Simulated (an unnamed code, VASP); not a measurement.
# Two plane-wave programs on NiGe15

File INCAR:

```
PREC = Accurate
ENCUT = 690
EDIFF = 1E-6
ISMEAR = 0
SIGMA = 0.05
LREAL = Auto
LASPH = True
NELM = 200
ALGO = Normal
ISIF = 2
LWAVE = False
LCHARG = False
LMAXMIX = 4
LDAU = True
LDAUTYPE = 2
LDAUL = 2 -1
LDAUU = 7 0
LDAUJ = 0 0
LDAUPRINT = 1
GGA = PS
NBANDS = 128
GGA_COMPAT = False
```

File KPOINTS:

```
Automatic mesh
0
Gamma
  3 3 3
```

POSCAR

```
NiGe15
1.0
    0.0000000000      5.6575400000      5.6575400000
    5.6575400000      0.0000000000      5.6575400000
    5.6575400000      5.6575400000      0.0000000000
Ni Ge
1 15
Direct
    1.0000000000      0.0000000000      0.0000000000
    0.0045283752      0.0045283752      0.4954716248
    0.0045283752      0.4954716248      0.0045283752
    0.0045283752      0.4954716248      0.4954716248
    0.4954716248      0.0045283752      0.0045283752
    0.4954716248      0.0045283752      0.4954716248
    0.4954716248      0.4954716248      0.0045283752
    0.5000000000      0.5000000000      0.5000000000
    0.1156763553      0.1156763553      0.1156763553
    0.1156763553      0.1156763553      0.6529709342
    0.1156763553      0.6529709342      0.1156763553
    0.1193427411      0.6268857530      0.6268857530
    0.6529709342      0.1156763553      0.1156763553
    0.6268857530      0.1193427411      0.6268857530
    0.6268857530      0.6268857530      0.1193427411
    0.6268857530      0.6268857530      0.6268857530
```

Input for the unnamed code:

```yaml
crystal:
  lattice:
    - [0.0, 5.65754, 5.65754]
    - [5.65754, 0.0, 5.65754]
    - [5.65754, 5.65754, 0.0]
  atoms:
    - { symbol: Ni, position: [1.0, 0.0, 0.0] }
    - { symbol: Ge, position: [0.0045283752, 0.0045283752, 0.4954716248] }
    - { symbol: Ge, position: [0.0045283752, 0.4954716248, 0.0045283752] }
    - { symbol: Ge, position: [0.0045283752, 0.4954716248, 0.4954716248] }
    - { symbol: Ge, position: [0.4954716248, 0.0045283752, 0.0045283752] }
    - { symbol: Ge, position: [0.4954716248, 0.0045283752, 0.4954716248] }
    - { symbol: Ge, position: [0.4954716248, 0.4954716248, 0.0045283752] }
    - { symbol: Ge, position: [0.5, 0.5, 0.5] }
    - { symbol: Ge, position: [0.1156763553, 0.1156763553, 0.1156763553] }
    - { symbol: Ge, position: [0.1156763553, 0.1156763553, 0.6529709342] }
    - { symbol: Ge, position: [0.1156763553, 0.6529709342, 0.1156763553] }
    - { symbol: Ge, position: [0.1193427411, 0.626885753, 0.626885753] }
    - { symbol: Ge, position: [0.6529709342, 0.1156763553, 0.1156763553] }
    - { symbol: Ge, position: [0.626885753, 0.1193427411, 0.626885753] }
    - { symbol: Ge, position: [0.626885753, 0.626885753, 0.1193427411] }
    - { symbol: Ge, position: [0.626885753, 0.626885753, 0.626885753] }
basis:
  ecutwfc: 420
  ecutrho_ratio: 4
kpoints:
  mp_grid: { grid: [3, 3, 3] }
hamiltonian:
  xc: pbesol
  hubbard: { sites: [{ site: 0, l: d, u_eff: 7.0 }] }
scf:
  occupations: { method: gaussian, width: 0.05 }
  lower_state_search: "off"
  max_iter: 150
output:
  forces: true
  stress: true
  eigenvalues: true
  populations: true
  hubbard: { sites: [{ site: 0, l: d }] }
```

Alike in both runs: task single point; functional PBEsol; k mesh 3 × 3 × 3; occupations gaussian, width 0.05 eV; no spin polarisation; Hubbard terms Ni d U = 7.0 eV.

|  | VASP | unnamed code |
| --- | --- | --- |
| version | VASP 6.6.1 | unnamed code |
| potentials or method | VASP PAW PBE potentials, release 64 (Ni_sv_GW, Ge_d) | scalar-relativistic, plane waves, PAW |
| plane-wave cutoff (eV) | 690 | 420 |
| valence electrons in the cell | 228 | 228 |

```tsv
	VASP	unnamed code	unnamed code less VASP
gap on the k mesh at the Fermi level (eV)	none	none	-
pressure (GPa)	-1.4	-1.3	+0.09
rms of the force components (eV/Å)	0.017	0.006	-0.0105
```

VASP's potentials were made for PBE, not for PBEsol. The programs project onto different local orbitals, so the same U acts differently, and such runs can settle in different states. Atom by atom the forces differ by 0.014 eV/Å (rms over components). A gap of «none» marks a metal or a gap that the smearing closes. The unnamed code's warnings: filled band counts differ across k points.

Cost of the runs:

|  | unnamed code | VASP |
| --- | --- | --- |
| wall time | 8.5 s | not given |
| run on | 4 threads | 1 core |
| processor | Intel Xeon Platinum 8488C (Sapphire Rapids) | Intel Xeon Platinum 8259CL (Skylake/Cascade Lake) |
| launch command | `dft run input.yaml --threads 4 --pin off --max-ram 8192MiB --backend cpu --events-out ev --progress --plain --runs-dir out` | `mpirun -np 1 vasp_std > vasp.out` |

Each run was timed once on a host shared with other jobs, which can slow it. A run may also have computed things that aren't shown. The unnamed code was a development build. These times show the scale of the cost.
